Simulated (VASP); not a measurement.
Wanted: the native input for a VASP 6.6.1 run.

| Quantity | Value |
| --- | --- |
| Task | single point |
| Functional | PBE |
| Potentials or basis | VASP PAW PBE potentials, release 64 (Be, Te, O) |
| Cutoff | 600 eV |
| k mesh | 3 × 3 × 2 |
| Occupations | gaussian, width 0.15 eV |
| Spin | no spin polarisation |
| Dipole correction | no |
| Further INCAR settings | ALGO = Normal; EDIFF = 1e-06; NBANDS = 21 |

The structure of Be3Te2O lies in POSCAR:

```
Be3Te2O
1.0
    4.3515418474      0.0000000000      0.0000000000
   -2.1757709237      3.7685457854      0.0000000000
    0.0000000000      0.0000000000      6.4644363372
Be Te O
3 2 1
Direct
    0.6666666667      0.3333333333      0.3756655900
    0.6666666667      0.3333333333      0.0202181985
    0.0000000000      0.0000000000      0.7835534401
    0.3333333333      0.6666666667      0.8856547560
    0.3333333333      0.6666666667      0.3735445137
    0.0000000000      0.0000000000      0.5613625316
```

The cell was generated, and may not be a known phase.

One way to write it, as run:

INCAR

```
  ALGO = Normal
  EDIFF = 1E-6
  ENCUT = 600
  GGA = PE
  GGA_COMPAT = F
  ISIF = 2
  ISMEAR = 0
  LASPH = T
  LCHARG = T
  LELF = T
  LREAL = F
  LVHAR = T
  LWAVE = F
  NBANDS = 21
  NELM = 120
  PREC = Accurate
  SIGMA = 0.15
```

KPOINTS

```
k-points
0
Gamma
  3 3 2
```

Potentials or basis: VASP PAW PBE potentials, release 64 (Be, Te, O).

Run with:

```sh
$ cat potpaw_PBE.64/Be/POTCAR potpaw_PBE.64/Te/POTCAR potpaw_PBE.64/O/POTCAR > POTCAR
$ mpirun -np 1 vasp_std > vasp.out
```

It gave:

| Item | Value |
| --- | --- |
| Pressure | -0.2 GPa |
| Largest force | 0.068 eV/Å |
| Band gap on the k mesh | zero (bands 12 and 13 overlap by 1.34 eV) |

Caveat: the k points lie up to 0.56 Å⁻¹ apart, too coarse for converged energies and pressures of a metal; spin-orbit coupling is left out, which moves the levels of the heavy elements.

Wall time 19 s on 1 thread of Intel(R) Xeon(R) Platinum 8488C (Sapphire Rapids) (shared host), peak memory 0.24 GiB.
